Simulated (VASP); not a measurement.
TaC:

```
Ta C
1.0
     0.00000    2.17762    2.17762
     2.17762    0.00000    2.17762
     2.17762    2.17762    0.00000
Ta C
1 1
Direct
  0.00000 0.00000 0.00000
  0.50000 0.50000 0.50000
```

Base run:

```yaml
Program: VASP 6.6.1
Functional: LDA
Potentials_or_basis: VASP PAW LDA potentials, release 64 (Ta_pv, C)
Cutoff: 600 eV
k_mesh: 10 × 10 × 10
Occupations: fermi-dirac, width 0.05 eV
Spin: no spin polarisation
```

Its results: band gap on the k mesh zero (an odd number of electrons rules out a gap without spin polarisation); pressure 17.6 GPa.

**Question.** The run is repeated on the same cell with these changes: functional from LDA to revPBE; potentials or basis from VASP PAW LDA potentials, release 64 (Ta_pv, C) to VASP PAW PBE potentials, release 64 (Ta_pv, C). What comes out?

**Answer.** Band gap on the k mesh zero (an odd number of electrons rules out a gap without spin polarisation); pressure 35.6 GPa.

Caveats: the cell stands under pressure; spin-orbit coupling is left out, which moves the levels of the heavy elements; the PAW data sets were made with another functional, which shifts forces and pressure a little (at least some runs).

Wall times with 2 atoms in the input: revPBE single point, 12 s on one MPI rank of Intel Xeon Platinum 8488C (Sapphire Rapids); LDA single point, 23 s on one MPI rank of Intel Xeon Platinum 8375C (Ice Lake). Launch command: `mpirun -np 1 vasp_std > vasp.out`. This isn't a like-for-like benchmark. The hosts were shared, so the times are rough.
